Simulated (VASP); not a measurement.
Runs of VASP 6.6.1 on BN. The structure is that of space group P6_3mc (No. 186), or close to it. The cells are those of the table. 

| level | potentials or basis | cell | cutoff (eV) | gap on the mesh (eV) | pressure (GPa) | largest force (eV/Å) |
| --- | --- | --- | --- | --- | --- | --- |
| r2SCAN+D3(BJ) | VASP PAW PBE potentials, release 64 (B, N) | a = 2.394, b = 2.394, c = 4.752 Å, angles 90.0, 90.0, 120.0°, 4 atoms | 660 | 3.19 | (a) | 1.33 |
| r2SCAN | VASP PAW PBE potentials, release 64 (B, N) | a = 2.740, b = 2.740, c = 3.626 Å, angles 90.0, 90.0, 120.0°, 4 atoms | 660 | 4.75 | (b) | 3.07 |
| r2SCAN | VASP PAW PBE potentials, release 64 (B_h, N_h) | a = 2.464, b = 2.464, c = 4.484 Å, angles 90.0, 90.0, 120.0°, 4 atoms | 1460 | 5.34 | (c) | 0.43 |
| r2SCAN | VASP PAW PBE potentials, release 64 (B_h, N_h) | a = 2.394, b = 2.394, c = 4.752 Å, angles 90.0, 90.0, 120.0°, 4 atoms | 1460 | 3.19 | 14.9 | 1.38 |
| r2SCAN | VASP PAW PBE potentials, release 64 (B_h, N_h) | a = 2.686, b = 2.686, c = 3.776 Å, angles 90.0, 90.0, 120.0°, 4 atoms | 1460 | 5.45 | 15.0 | 1.51 |

Alike in all rows: task single point; no spin polarisation; k mesh 12 × 12 × 6; smearing gaussian 0.05 eV.

Fill in the values left out.

(a) 13.8; (b) 30.6; (c) 3.8.

Caveats: the PAW data sets were made with another functional, which shifts forces and pressure a little; the stress differs along the axes, from -97 to 69 GPa (at least some runs); the stress differs along the axes, from -53 to 197 GPa (at least some runs); the stress differs along the axes, from -57 to 34 GPa (at least some runs); the stress differs along the axes, from -96 to 70 GPa (at least some runs); the stress differs along the axes, from -44 to 134 GPa (at least some runs).

A k mesh can miss the band edges.

Wall-clock times with 4 atoms in the input: r2SCAN+D3(BJ) single point, 1.8 min; r2SCAN single point (4 runs), 1.9 to 4.3 min each. They ran on one MPI rank of various AMD EPYC and Intel Xeon processors. Launch command: `mpirun -np 1 vasp_std > vasp.out`. This isn't a like-for-like benchmark. The hosts were shared with other jobs, which can slow a run.
